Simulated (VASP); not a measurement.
The system is MnS.

```
CELL_PARAMETERS angstrom
0.00000 2.60450 2.60450
2.60450 0.00000 2.60450
2.60450 2.60450 0.00000
ATOMIC_POSITIONS crystal
Mn 0.00000 0.00000 0.00000
S 0.50000 0.50000 0.50000
```

Base run:

| Quantity | Value |
| --- | --- |
| Program | VASP 6.6.1 |
| Functional | PBE |
| Potentials or basis | VASP PAW PBE potentials, release 64 (Mn_pv, S) |
| Cutoff | 520 eV |
| k mesh | 12 × 12 × 12 |
| Occupations | gaussian, width 0.1 eV |
| Spin | collinear spin, ferromagnetic start |
| Starting moments | [4.0, 0.0] μB |
| Hubbard terms | Mn d U = 6.0 eV |

Its results: band gap on the k mesh 1.24 eV (least direct gap 3.27 eV); pressure 5.7 GPa; net moment 5.00 μB per cell; site moments Mn +4.66; S +0.06 μB.

Task: The run is repeated on the same cell with these changes: hubbard terms from Mn d U = 6.0 eV to Mn d U = 4.0 eV. What comes out?

Result: Band gap on the k mesh 0.56 eV (least direct gap 2.63 eV); pressure 4.3 GPa; net moment 5.00 μB per cell; site moments Mn +4.59; S +0.09 μB.

Caveats: the cell stands under pressure; a cell with one magnetic atom can't hold antiferromagnetic order, which such compounds often take.

A k mesh can miss the band edges.

Timing: of two timed runs behind this (PBE+U single point; inputs of 2 atoms), the shorter needed 66 s of wall time and the longer 69 s, on one MPI rank of Intel Xeon Platinum 8488C (Sapphire Rapids). Launch command: `mpirun -np 1 vasp_std > vasp.out`. The hosts were shared with other jobs, which can slow a run.
